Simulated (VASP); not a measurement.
Runs of VASP 6.6.1 on Sn. The structure is that of space group I4_1/amd (No. 141), or close to it. The cells are those of the table. 

```csv
cell,gap on the mesh (eV),pressure (GPa)
"a = 4.484 Å, angles 98.1, 98.1, 136.0°, 2 atoms",none,-0.8
"a = 4.538 Å, angles 96.8, 96.8, 139.8°, 2 atoms",none,(a)
"a = 4.469 Å, angles 97.7, 97.7, 137.0°, 2 atoms",none,0.1
"a = 4.623 Å, angles 96.2, 96.2, 141.6°, 2 atoms",none,-0.3
```

Alike in all rows: task single point; level PBE; potentials or basis VASP PAW PBE potentials, release 64 (Sn_d); no spin polarisation; k mesh 16 × 16 × 16; cutoff (eV) 520; smearing gaussian 0.15 eV.

Problem. Fill in the values left out.

Solution. (a) 0.2.

Caveats: spin-orbit coupling is left out, which moves the levels of the heavy elements; the stress differs along the axes, from -2 to 4 GPa (at least some runs).

A k mesh can miss the band edges, and the runs leave out spin-orbit coupling on Sn.

A gap of «none» marks levels without a gap at the run's occupations.

Time and hardware: 4 timed runs behind this (PBE single point; inputs of 2 atoms) took 2.7 to 3 min of wall time each, on one MPI rank of Intel Xeon 6975P-C (Granite Rapids). Launch command: `mpirun -np 1 vasp_std > vasp.out`. The hosts were shared, so the times are rough.
